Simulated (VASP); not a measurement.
## TiAl: relaxation of cell and atoms with PBE

TiAl:

```
Ti Al
1.0
     2.81075    0.00000    0.00000
     0.00000    2.81075    0.00000
     0.00000    0.00000    4.06642
Ti Al
1 1
Direct
  0.50000 0.50000 0.50000
  0.00000 0.00000 0.00000
```

| Item | Value |
| --- | --- |
| Program | VASP 6.6.1 |
| Task | relaxation of cell and atoms |
| Functional | PBE |
| Potentials or basis | VASP PAW PBE potentials, release 64 (Ti_sv, Al) |
| Cutoff | 600 eV |
| k mesh | 14 × 14 × 10 |
| Occupations | gaussian, width 0.1 eV |
| Spin | no spin polarisation |
| Dipole correction | no |
| Further INCAR settings | ALGO = Normal; EDIFF = 1e-06; IBRION = 2; EDIFFG = -0.005; NSW = 100; ISIF = 3 |

```json
{"Relaxed volume": "16.22 Å³/atom", "Relaxed cell": "a = 2.820 Å, b = 2.820 Å, c = 4.079 Å, α = 90.00°, β = 90.00°, γ = 90.00°", "Space group after relaxing (to 0.1 Å)": "P4/mmm (No. 123)", "Energy gained by relaxing": "0.6 meV/atom", "Ionic steps": "4", "Pressure after relaxing": "0.0 GPa", "Band gap on the k mesh": "zero (an odd number of electrons rules out a gap without spin polarisation)"}
```

The path:
| step | energy change (eV) | largest force (eV/Å) | pressure (GPa) | volume (Å³) |
| --- | --- | --- | --- | --- |
| 1 | 0.0000 | 0.0000 | 1.16 | 32.13 |
| 2 | -0.0007 | 0.0000 | -0.75 | 32.67 |
| 3 | -0.0012 | 0.0000 | -0.02 | 32.45 |
| 4 | -0.0012 | 0.0000 | 0.00 | 32.45 |

Final structure:
```
Ti Al
1.0
     2.82037    0.00000    0.00000
     0.00000    2.82037    0.00000
     0.00000    0.00000    4.07913
Ti Al
1 1
Direct
  0.50000 0.50000 0.50000
  0.00000 0.00000 0.00000
```

Levels at points of the mesh, in eV from the Fermi level:
```csv
k point,band 5,band 6,band 7,band 8,band 9,band 10,band 11
"(0.00, 0.00, 0.00)",-9.05,-1.88,-0.85,-0.41,2.15,2.15,3.30
"(0.50, 0.00, 0.00)",-4.56,-4.53,-1.72,-0.26,1.74,2.51,4.31
"(0.50, 0.50, 0.00)",-3.18,-0.47,-0.47,-0.40,-0.22,-0.22,4.19
"(0.00, 0.00, 0.50)",-7.60,-5.28,-0.69,0.60,1.81,1.81,3.31
"(0.50, 0.00, 0.50)",-4.92,-2.96,-1.20,-1.15,1.34,1.79,2.29
"(0.50, 0.50, 0.50)",-2.51,-2.26,-2.26,1.76,2.11,2.70,4.18
```

Run time: 62 s on 1 thread of Intel(R) Xeon(R) 6975P-C (Granite Rapids) (shared host), peak memory 0.24 GiB.
